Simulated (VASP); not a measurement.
# P (P6_3/mmc) in VASP: notebook, part 2 of 3

VASP 6.6.1.

### Step 4. Relaxation of cell and atoms, PBE

INCAR reads:

```
SYSTEM = P
ALGO     = Normal         ! electronic algorithm
EDIFF    = 1E-6           ! SCF threshold, eV
EDIFFG   = -0.01          ! ionic threshold
ENCUT    = 600            ! plane-wave cutoff, eV
GGA      = PE             ! functional
IBRION   = 2              ! ionic algorithm
ISIF     = 3              ! what is computed and relaxed
ISMEAR   = 0              ! smearing method
LASPH    = .TRUE.         ! aspherical terms in the spheres
LCHARG   = .FALSE.        ! write CHGCAR
LREAL    = .FALSE.        ! projectors in reciprocal space
LWAVE    = .FALSE.        ! write WAVECAR
NELM     = 100            ! most SCF steps
NSW      = 100            ! ionic steps
PREC     = Accurate       ! precision mode
SIGMA    = 0.1            ! smearing width, eV
```

KPOINTS reads:

```
k-points
0
G
  15 15 8
  0 0 0
```

POSCAR reads:

```
P
1.0
    3.3914167908      0.0000000000      0.0000000000
   -1.6957083954      2.9370530957      0.0000000000
    0.0000000000      0.0000000000      6.0689415192
P
4
Direct
    0.0000000000      0.0000000000      0.0000000000
    0.0000000000      0.0000000000      0.5000000000
    0.3333333333      0.6666666667      0.7500000000
    0.6666666667      0.3333333333      0.2500000000
```

Potentials or basis: VASP PAW PBE potentials, release 64 (P).

The run is started by

```sh
$ cat potpaw_PBE.64/P/POTCAR > POTCAR
$ mpirun -np 1 vasp_std > vasp.out
```

OUTCAR:

```text
SYSTEM = P
   EDIFF = 1E-6
   EDIFFG = -0.01
   ENCUT = 600
   GGA = PE
   IBRION = 2
   ISIF = 3
   ISMEAR = 0
   LASPH = .TRUE.
   LREAL = .FALSE.
   NELM = 100
   NSW = 100
   PREC = Accurate

 ion  position               nearest neighbor table
   1  0.000  0.000  0.000-   3 2.48   4 2.48   4 2.48   3 2.48   4 2.48   3 2.48
   2  0.000  0.000  0.500-   3 2.48   4 2.48   4 2.48   3 2.48   4 2.48   3 2.48
   3  0.333  0.667  0.750-   1 2.48   2 2.48   1 2.48   2 2.48   1 2.48   2 2.48
   4  0.667  0.333  0.250-   1 2.48   2 2.48   1 2.48   2 2.48   1 2.48   2 2.48

  LATTYP: Found a hexagonal cell.
 ALAT       =     3.3914167908
 C/A-ratio  =     1.7895003456

  Lattice vectors:

 A1 = (   3.3914167908,   0.0000000000,   0.0000000000)
 A2 = (  -1.6957083954,   2.9370530957,   0.0000000000)
 A3 = (   0.0000000000,   0.0000000000,   6.0689415192)

[... 395 lines left out ...]
      5       6.3362      2.00000
      6       7.3056      2.00000
      7       7.3056      2.00000
      8       8.8133      2.00000
      9       8.8133      2.00000
     10      10.0420      0.00000
     11      10.0420      0.00000
     12      11.2057      0.00000
     13      12.2708      0.00000
     14      12.5811      0.00000
[... 377 lines left out ...]
      1      -3.2878      2.00000
      2      -2.3072      2.00000
      3      -0.5869      2.00000
      4      -0.4203      2.00000
      5       1.6589      2.00000
      6       2.5898      2.00000
      7       3.6370      2.00000
      8       4.9287      2.00000
      9       5.2409      2.00000
     10       9.4776      0.00955
     11      10.9474      0.00000
     12      10.9908      0.00000
     13      12.5269      0.00000
     14      13.9090      0.00000

 [... further k-points ...]

------------------------ aborting loop because EDIFF is reached ----------------------------------------

  FORCE on cell =-STRESS in cart. coord.  units (eV):
  Direction    XX          YY          ZZ          XY          YZ          ZX
  --------------------------------------------------------------------------------------
  -------------------------------------------------------------------------------------
  Total       -0.0017433     -0.0017433      0.0029476      0.0000000     -0.0000000      0.0000000
  in kB       -0.0462561     -0.0462561      0.0782104      0.0000000     -0.0000000      0.0000000
  external PRESSURE =      -0.0047673 kB  Pullay stress =       0.0000000 kB
[... 19 lines left out ...]
  FREE ENERGIE OF THE ION-ELECTRON SYSTEM (eV)
  ---------------------------------------------------
  free  energy   TOTEN  =       -20.2698068177 eV

  energy  without entropy=      -20.2611929976  energy(sigma->0) =      -20.26549991

 reached required accuracy - stopping structural energy minimisation
```

Wall time 9.1 min (1 thread of Intel Xeon 8259CL, shared host); peak memory 0.26 GiB.

What came out:

| Item | Value |
| --- | --- |
| Free energy | -20.2698 eV |
| Relaxed volume | 15.10 Å³/atom |
| Relaxed cell | a = 3.344 Å, b = 3.344 Å, c = 6.236 Å, α = 90.00°, β = 90.00°, γ = 120.00° |
| Space group after relaxing (to 0.1 Å) | P6_3/mmc (No. 194) |
| Energy gained by relaxing | 9.1 meV/atom |
| Ionic steps | 6 |
| Pressure after relaxing | 0.0 GPa |
| Band gap on the k mesh | zero (bands 10 and 11 overlap by 2.28 eV) |

Step by step:
```csv
step,energy change (eV),largest force (eV/Å),pressure (GPa),volume (Å³)
1,0.0000,0.0000,0.69,60.45
2,-0.0336,0.0000,-0.79,61.00
3,-0.0341,0.0000,-1.02,61.08
4,-0.0364,0.0000,0.15,60.27
5,-0.0365,0.0000,-0.04,60.40
6,-0.0365,0.0000,0.00,60.38
```

Final structure:
```yaml
crystal:
  lattice:
    - [3.34388, 0.00000, 0.00000]
    - [-1.67194, 2.89588, 0.00000]
    - [0.00000, 0.00000, 6.23569]
  atoms:
    - { symbol: P, position: [0.00000, 0.00000, 0.00000] }
    - { symbol: P, position: [0.00000, 0.00000, 0.50000] }
    - { symbol: P, position: [0.33333, 0.66667, 0.75000] }
    - { symbol: P, position: [0.66667, 0.33333, 0.25000] }
```

Levels at points of the mesh, in eV from the Fermi level:
```tsv
k point	band 8	band 9	band 10	band 11	band 12	band 13
(0.00, 0.00, 0.00)	-0.48	-0.48	0.75	0.75	1.91	2.98
(0.00, 0.00, 0.50)	-1.40	0.41	0.41	1.75	1.75	1.75
```

### Step 5. Relaxation of cell and atoms, PBE

INCAR reads:

```
SYSTEM = P
ALGO = Normal
EDIFF = 1E-6
EDIFFG = -0.01
ENCUT = 600
GGA = PE
IBRION = 2
ISIF = 3
ISMEAR = 0
LASPH = .TRUE.
LCHARG = .FALSE.
LREAL = .FALSE.
LWAVE = .FALSE.
NELM = 80
NSW = 100
PREC = Accurate
SIGMA = 0.1
```

KPOINTS reads:

```
k-points
0
G
  15 15 10
  0 0 0
```

POSCAR reads:

```
P
1.0
    3.9967083716      0.0000000000      0.0000000000
   -1.9983541858      3.4612509813      0.0000000000
    0.0000000000      0.0000000000      4.9202236708
P
4
Direct
    0.0000000000      0.0000000000      0.2500000000
    0.0000000000      0.0000000000      0.7500000000
    0.3333333333      0.6666666667      0.7500000000
    0.6666666667      0.3333333333      0.2500000000
```

Potentials or basis: VASP PAW PBE potentials, release 64 (P).

The run is started by

```sh
$ cat potpaw_PBE.64/P/POTCAR > POTCAR
$ mpirun -np 1 vasp_std > vasp.out
```

OUTCAR:

```text
SYSTEM = P
   EDIFF = 1E-6
   EDIFFG = -0.01
   ENCUT = 600
   GGA = PE
   IBRION = 2
   ISIF = 3
   ISMEAR = 0
   LASPH = .TRUE.
   LREAL = .FALSE.
   NELM = 80
   NSW = 100
   PREC = Accurate

 ion  position               nearest neighbor table
   1  0.000  0.000  0.250-   4 2.31   4 2.31   4 2.31   2 2.46   2 2.46
   2  0.000  0.000  0.750-   3 2.31   3 2.31   3 2.31   1 2.46   1 2.46
   3  0.333  0.667  0.750-   2 2.31   2 2.31   2 2.31
   4  0.667  0.333  0.250-   1 2.31   1 2.31   1 2.31

  LATTYP: Found a hexagonal cell.
 ALAT       =     3.9967083716
 C/A-ratio  =     1.2310689731

  Lattice vectors:

 A1 = (   3.9967083716,   0.0000000000,   0.0000000000)
 A2 = (  -1.9983541858,   3.4612509813,   0.0000000000)
[... 280 lines left out ...]
      2      -4.4745      2.00000
      3       0.0752      2.00000
      4       1.7571      2.00000
      5       2.5450      2.00000
      6       2.5450      2.00000
      7       3.9235      2.00000
      8       3.9235      2.00000
      9       4.4734      2.00000
     10       8.0262      0.00000
     11       8.2453      0.00000
     12       8.2453      0.00000
     13       9.2274      0.00000
     14       9.5708      0.00000
[... 377 lines left out ...]
      1      -5.9600      2.00000
      2      -4.1649      2.00000
      3      -2.9535      2.00000
      4      -1.6462      2.00000
      5       1.3009      2.00000
      6       1.6330      2.00000
      7       2.5191      2.00000
      8       4.9279      2.00000
      9       6.4604      2.00000
     10       6.6279      2.00000
     11       9.0848      0.00000
     12      10.0603      0.00000
     13      11.1337      0.00000
     14      13.2833      0.00000

 [... further k-points ...]

------------------------ aborting loop because EDIFF is reached ----------------------------------------

  FORCE on cell =-STRESS in cart. coord.  units (eV):
  Direction    XX          YY          ZZ          XY          YZ          ZX
  --------------------------------------------------------------------------------------
  -------------------------------------------------------------------------------------
  Total        0.0118527      0.0118527     -0.0308414      0.0000000      0.0000000      0.0000000
  in kB        0.2803787      0.2803787     -0.7295605      0.0000000      0.0000000      0.0000000
  external PRESSURE =      -0.0562677 kB  Pullay stress =       0.0000000 kB
[... 19 lines left out ...]
  FREE ENERGIE OF THE ION-ELECTRON SYSTEM (eV)
  ---------------------------------------------------
  free  energy   TOTEN  =       -19.4778211692 eV

  energy  without entropy=      -19.4707622013  energy(sigma->0) =      -19.47429169

 reached required accuracy - stopping structural energy minimisation
```

OSZICAR:

```text
N       E                     dE             d eps       ncg     rms          rms(c)
DAV:   1     0.692495906126E+02    0.69250E+02   -0.94288E+03  4536   0.138E+03
DAV:   2    -0.150184992830E+02   -0.84268E+02   -0.82367E+02  5906   0.187E+02
DAV:   3    -0.195043312015E+02   -0.44858E+01   -0.43810E+01  6078   0.436E+01
[... 18 lines left out ...]
       N       E                     dE             d eps       ncg     rms          rms(c)
DAV:   1    -0.194778372907E+02   -0.27265E-04   -0.52181E-04  5154   0.133E-01    0.272E-02
DAV:   2    -0.194778268098E+02    0.10481E-04   -0.21258E-05  5448   0.297E-02    0.140E-02
DAV:   3    -0.194778216031E+02    0.52067E-05   -0.10397E-05  5154   0.176E-02    0.294E-03
DAV:   4    -0.194778211692E+02    0.43385E-06   -0.21683E-07  2796   0.346E-03
   3 F= -.19477821E+02 E0= -.19474292E+02  d E =-.405117E-03
```

Wall time 5.9 min (1 thread of Intel Xeon 8259CL, shared host); peak memory 0.29 GiB.

What came out:

```yaml
Free_energy: -19.4778 eV
Relaxed_volume: 16.93 Å³/atom
Relaxed_cell: a = 3.989 Å, b = 3.989 Å, c = 4.914 Å, α = 90.00°, β = 90.00°, γ = 120.00°
Space_group_after_relaxing_to_0.1_Å: P6_3/mmc (No. 194)
Energy_gained_by_relaxing: 0.1 meV/atom
Ionic_steps: 3
Pressure_after_relaxing: 0.0 GPa
Band_gap_on_the_k_mesh: zero (bands 10 and 11 overlap by 1.32 eV)
```

Step by step:
```csv
step,energy change (eV),largest force (eV/Å),pressure (GPa),volume (Å³)
1,0.0000,0.0000,-0.37,68.06
2,-0.0004,0.0000,0.05,67.68
3,-0.0004,0.0000,-0.01,67.73
```

Final structure:
```yaml
crystal:
  lattice:
    - [3.98924, 0.00000, 0.00000]
    - [-1.99462, 3.45478, 0.00000]
    - [0.00000, 0.00000, 4.91442]
  atoms:
    - { symbol: P, position: [0.00000, 0.00000, 0.25000] }
    - { symbol: P, position: [0.00000, 0.00000, 0.75000] }
    - { symbol: P, position: [0.33333, 0.66667, 0.75000] }
    - { symbol: P, position: [0.66667, 0.33333, 0.25000] }
```

(Continued in part 3 of 3.)
